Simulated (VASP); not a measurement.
**AlCo: single point with LDA**

AlCo:

```
Al Co
1.0
     2.66030    0.00000    0.00000
     0.00000    2.66030    0.00000
     0.00000    0.00000    2.66030
Al Co
1 1
Direct
  0.00000 0.00000 0.00000
  0.50000 0.50000 0.50000
```

| Property | Result |
| --- | --- |
| Program | VASP 6.6.1 |
| Task | single point |
| Functional | LDA |
| Potentials or basis | VASP PAW LDA potentials, release 64 (Al, Co) |
| Cutoff | 600 eV |
| k mesh | 8 × 8 × 8, shifted |
| Occupations | fermi-dirac, width 0.1 eV |
| Spin | collinear spin, ferromagnetic start |
| Starting moments | [0.0, 2.5] μB |

```json
{
  "Pressure": "42.4 GPa",
  "Band gap on the k mesh": "zero (filled and empty bands overlap)",
  "Net moment": "0.00 μB per cell",
  "Valence electrons inside the program's atomic spheres": "Al 0.97; Co 8.94"
}
```

Levels at points of the mesh, in eV from the Fermi level:
Spin up:
```tsv
k point	band 4	band 5	band 6	band 7	band 8	band 9
(0.06, 0.06, 0.06)	-1.19	-1.16	-1.16	6.24	6.24	6.97
```
Spin down:
```csv
k point,band 3,band 4,band 5,band 6,band 7,band 8,band 9,band 10
"(0.06, 0.06, 0.06)",-4.00,-1.19,-1.16,-1.16,6.24,6.24,6.97,10.94
```

It took 11 s on 1 thread of Intel Xeon 8481C (shared host), peak memory 0.14 GiB.

Caveat: the cell stands under pressure; the moments typed at the start vanished in this run.
